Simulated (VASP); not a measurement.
# Mg2Se (P4_2/nmc) in VASP: further runs, part 2 of 2

VASP 6.6.1.

### 4 Relaxation of cell and atoms, PBE

This run uses another cell than the first one, of 27.39 Å³/atom.

Contents of INCAR:

```
SYSTEM = Mg2Se
  PREC = Accurate
  ENCUT = 600
  EDIFF = 1E-6
  ISMEAR = 0
  SIGMA = 0.1
  LREAL = .False.
  LASPH = .True.
  NELM = 60
  ALGO = Normal
  ISIF = 3
  LWAVE = .False.
  LCHARG = .False.
  GGA = PE
  IBRION = 2
  NSW = 100
  EDIFFG = -0.01
```

Contents of KPOINTS:

```
regular mesh
0
Gamma
  10 10 4
  0 0 0
```

Contents of POSCAR:

```
Mg2Se
1.0
    3.8287261406      0.0000000000      0.0000000000
    0.0000000000      3.8287261406      0.0000000000
    0.0000000000      0.0000000000     11.2100000902
Mg Se
4 2
Direct
    0.0000000000      0.5000000000      0.3453798158
    0.0000000000      0.5000000000      0.8453798158
    0.5000000000      0.0000000000      0.1546201842
    0.5000000000      0.0000000000      0.6546201842
    0.0000000000      0.0000000000      0.0000000000
    0.5000000000      0.5000000000      0.5000000000
```

Potentials or basis: VASP PAW PBE potentials, release 64 (Mg, Se).

Started as:

```
$ cat potpaw_PBE.64/Mg/POTCAR potpaw_PBE.64/Se/POTCAR > POTCAR
$ mpirun -np 1 vasp_std > vasp.out
```

OUTCAR:

```text
SYSTEM = Mg2Se
   PREC = Accurate
   ENCUT = 600
   EDIFF = 1E-6
   ISMEAR = 0
   LREAL = .False.
   LASPH = .True.
   NELM = 60
   ISIF = 3
   GGA = PE
   IBRION = 2
   NSW = 100
   EDIFFG = -0.01

 ion  position               nearest neighbor table
   1  0.000  0.500  0.345-   6 2.58   6 2.58   3 3.45   3 3.45   3 3.45   3 3.45
   2  0.000  0.500  0.845-   5 2.58   5 2.58   4 3.45   4 3.45   4 3.45   4 3.45
   3  0.500  0.000  0.155-   5 2.58   5 2.58   1 3.45   1 3.45   1 3.45   1 3.45
   4  0.500  0.000  0.655-   6 2.58   6 2.58   2 3.45   2 3.45   2 3.45   2 3.45
   5  0.000  0.000  0.000-   2 2.58   3 2.58   2 2.58   3 2.58
   6  0.500  0.500  0.500-   1 2.58   4 2.58   4 2.58   1 2.58

  LATTYP: Found a simple tetragonal cell.
 ALAT       =     3.8287261406
 C/A-ratio  =     2.9278667835

  Lattice vectors:

 A1 = (   3.8287261406,   0.0000000000,   0.0000000000)
 A2 = (   0.0000000000,   3.8287261406,   0.0000000000)
 A3 = (   0.0000000000,   0.0000000000,  11.2100000902)

Analysis of symmetry for initial positions (statically):
=====================================================================
 Subroutine PRICEL returns:
 Original cell was already a primitive cell.

 Routine SETGRP: Setting up the symmetry group for a
 simple tetragonal supercell.

 Subroutine GETGRP returns: Found 16 space group operations
 (whereof  8 operations were pure point group operations)
 out of a pool of 16 trial point group operations.

The static configuration has the point symmetry D_2d.
 The point group associated with its full space group is D_4h.

Analysis of symmetry for dynamics (positions and initial velocities):
=====================================================================
 Subroutine PRICEL returns:
 Original cell was already a primitive cell.

 Routine SETGRP: Setting up the symmetry group for a
 simple tetragonal supercell.

 Subroutine GETGRP returns: Found 16 space group operations
 (whereof  8 operations were pure point group operations)
 out of a pool of 16 trial point group operations.

The dynamic configuration has the point symmetry D_2d.
[... 147 lines left out ...]

--------------------------------------- Ionic step        1  -------------------------------------------

 number of electron      19.9999998 magnetization

 Free energy of the ion-electron system (eV)
  ---------------------------------------------------
  ext. energy  EPLUGINS =         0.00000000
  ---------------------------------------------------
  free energy    TOTEN  =       -15.78537886 eV

  energy without entropy =      -15.77678043  energy(sigma->0) =      -15.78107964

------------------------ aborting loop because EDIFF is reached ----------------------------------------

  FORCE on cell =-STRESS in cart. coord.  units (eV):
  Direction    XX          YY          ZZ          XY          YZ          ZX
  --------------------------------------------------------------------------------------
  -------------------------------------------------------------------------------------
  Total       -0.2605671     -0.2605671      0.5574215      0.0000000      0.0000000      0.0000000
  in kB       -2.5404808     -2.5404808      5.4347565      0.0000000      0.0000000      0.0000000
  external PRESSURE =       0.1179316 kB  Pullay stress =       0.0000000 kB
[... 227 lines left out ...]
--------------------------------------- Ionic step        7  -------------------------------------------

 number of electron      19.9999998 magnetization

 Free energy of the ion-electron system (eV)
  ---------------------------------------------------
  ext. energy  EPLUGINS =         0.00000000
  ---------------------------------------------------
  free energy    TOTEN  =       -15.79453808 eV

  energy without entropy =      -15.78557258  energy(sigma->0) =      -15.79005533

 E-fermi :   1.9923     XC(G=0):  -8.0901

 val. band max:        1.9765881993   @ k =   0.4000   0.4000   0.2500
 cond. band min:       1.9990967932   @ k =   0.4000   0.0000   0.2500
 fundamental gap:      0.0225085939
 Fermi energy:         1.9923116641

 k-point     1 :       0.0000    0.0000    0.0000
  band No.  band energies     occupation
      1     -10.9897      2.00000
      2     -10.9586      2.00000
      3      -3.5410      2.00000
      4      -2.1349      2.00000
      5      -1.6254      2.00000
      6       0.5868      2.00000
      7       0.5868      2.00000
      8       0.6278      2.00000
      9       0.6278      2.00000
     10       1.3964      2.00000
     11       2.9971      0.00000
     12       5.0199      0.00000
     13       5.8559      0.00000
     14       6.3287      0.00000
[... 377 lines left out ...]
      1     -10.8518      2.00000
      2     -10.8335      2.00000
      3      -3.1024      2.00000
      4      -2.3677      2.00000
      5      -1.1912      2.00000
      6      -0.8314      2.00000
      7      -0.0960      2.00000
      8       0.7218      2.00000
      9       0.7462      2.00000
     10       1.0765      2.00000
     11       3.8397      0.00000
     12       4.1863      0.00000
     13       4.9379      0.00000
     14       5.8109      0.00000

 [... further k-points ...]
[... 5 lines left out ...]
  --------------------------------------------------------------------------------------
  -------------------------------------------------------------------------------------
  Total        0.0104824      0.0104824      0.0491033      0.0000000      0.0000000      0.0000000
  in kB        0.1020896      0.1020896      0.4782240      0.0000000      0.0000000      0.0000000
  external PRESSURE =       0.2274677 kB  Pullay stress =       0.0000000 kB
[... 21 lines left out ...]
  FREE ENERGIE OF THE ION-ELECTRON SYSTEM (eV)
  ---------------------------------------------------
  free  energy   TOTEN  =       -15.7945380774 eV

  energy  without entropy=      -15.7855725765  energy(sigma->0) =      -15.79005533

 reached required accuracy - stopping structural energy minimisation
```

OSZICAR:

```text
N       E                     dE             d eps       ncg     rms          rms(c)
DAV:   1     0.706698229848E+02    0.70670E+02   -0.75006E+03  1764   0.124E+03
[... 52 lines left out ...]
       N       E                     dE             d eps       ncg     rms          rms(c)
DAV:   1    -0.157950437796E+02   -0.70675E-03   -0.14170E-02  1992   0.688E-01    0.968E-02
DAV:   2    -0.157946550451E+02    0.38873E-03   -0.67514E-04  2160   0.159E-01    0.436E-02
DAV:   3    -0.157945501436E+02    0.10490E-03   -0.51112E-04  2034   0.109E-01    0.232E-02
DAV:   4    -0.157945427815E+02    0.73620E-05   -0.30790E-05  2100   0.326E-02    0.127E-02
DAV:   5    -0.157945376602E+02    0.51213E-05   -0.16607E-05  2178   0.221E-02    0.445E-03
DAV:   6    -0.157945380774E+02   -0.41717E-06   -0.22008E-06  1384   0.769E-03
   7 F= -.15794538E+02 E0= -.15790055E+02  d E =-.870397E-03
```

It took 8.6 min on 1 thread of Intel Xeon Platinum 8488C (Sapphire Rapids), shared host; peak memory 0.43 GiB.

What came out:

```yaml
Free_energy: -15.7945 eV
Relaxed_volume: 27.42 Å³/atom
Relaxed_cell: a = 3.797 Å, b = 3.797 Å, c = 11.412 Å, α = 90.00°, β = 90.00°, γ = 90.00°
Space_group_after_relaxing_to_0.1_Å: P4_2/nmc (No. 137)
Energy_gained_by_relaxing: 1.5 meV/atom
Ionic_steps: 7
Pressure_after_relaxing: 0.0 GPa
Band_gap_on_the_k_mesh: zero (bands 10 and 11 overlap by 1.33 eV)
```

Step by step:
```tsv
step	energy change (eV)	largest force (eV/Å)	pressure (GPa)	volume (Å³)
1	0.0000	0.0369	0.01	164.33
2	-0.0033	0.0506	-0.03	164.37
3	-0.0068	0.0901	-0.17	164.48
4	-0.0083	0.0279	0.11	163.56
5	-0.0083	0.0343	0.09	163.66
6	-0.0090	0.0161	0.06	164.09
7	-0.0092	0.0007	0.02	164.51
```

Final structure:
```cif
data_structure
_symmetry_space_group_name_H-M 'P 1'
_symmetry_Int_Tables_number 1
_cell_length_a 3.7968
_cell_length_b 3.7968
_cell_length_c 11.4117
_cell_angle_alpha 90.000
_cell_angle_beta 90.000
_cell_angle_gamma 90.000
_cell_volume 164.51
loop_
_atom_site_label
_atom_site_type_symbol
_atom_site_fract_x
_atom_site_fract_y
_atom_site_fract_z
_atom_site_occupancy
Mg1 Mg 0.00000 0.50000 0.34714 1
Mg2 Mg 0.00000 0.50000 0.84714 1
Mg3 Mg 0.50000 0.00000 0.15286 1
Mg4 Mg 0.50000 0.00000 0.65286 1
Se1 Se 0.00000 0.00000 0.00000 1
Se2 Se 0.50000 0.50000 0.50000 1
```

Levels at points of the mesh, in eV from the Fermi level:
| k point | band 8 | band 9 | band 10 | band 11 | band 12 | band 13 |
| --- | --- | --- | --- | --- | --- | --- |
| (0.00, 0.00, 0.00) | -1.36 | -1.36 | -0.60 | 1.00 | 3.03 | 3.86 |
| (0.50, 0.00, 0.00) | -0.99 | -0.74 | -0.74 | -0.64 | -0.64 | 4.18 |
| (0.50, 0.50, 0.00) | -3.01 | 0.35 | 0.35 | 0.84 | 0.84 | 1.58 |
| (0.00, 0.00, 0.50) | -1.39 | -1.38 | -1.38 | 2.11 | 2.11 | 4.68 |
| (0.50, 0.00, 0.50) | -1.46 | -0.99 | -0.99 | 0.33 | 0.33 | 2.91 |
| (0.50, 0.50, 0.50) | -3.02 | 0.69 | 0.69 | 0.91 | 0.91 | 1.32 |

### 5 The runs side by side

```csv
task,cell,k mesh,cutoff (eV),gap on the mesh (eV),pressure (GPa),relaxed volume (Å³/atom)
single point,"a = 3.798, b = 3.798, c = 11.436 Å, 6 atoms, atomic positions A",10 × 10 × 4,520,none,-0.1,-
relaxation of cell and atoms,"relaxed from a = 4.549, b = 4.549, c = 6.549 Å, 6 atoms, atomic positions B",4 × 4 × 4,600,none,0.1,24.99
relaxation of cell and atoms,"relaxed from a = 3.829, b = 3.829, c = 11.210 Å, 6 atoms, atomic positions C",10 × 10 × 4,600,none,0.0,27.42
```

Alike in all rows: level PBE; potentials or basis VASP PAW PBE potentials, release 64 (Mg, Se); no spin polarisation; smearing gaussian 0.1 eV.

Caveats: a cell axis changed by over 15 % at a fixed basis, so the end point is rough (at least some runs).

Total energies depend on the potentials used, so only differences within one code and one set of settings carry meaning.

The gap in the log of VASP goes by the Fermi energy; the results here count the filled bands.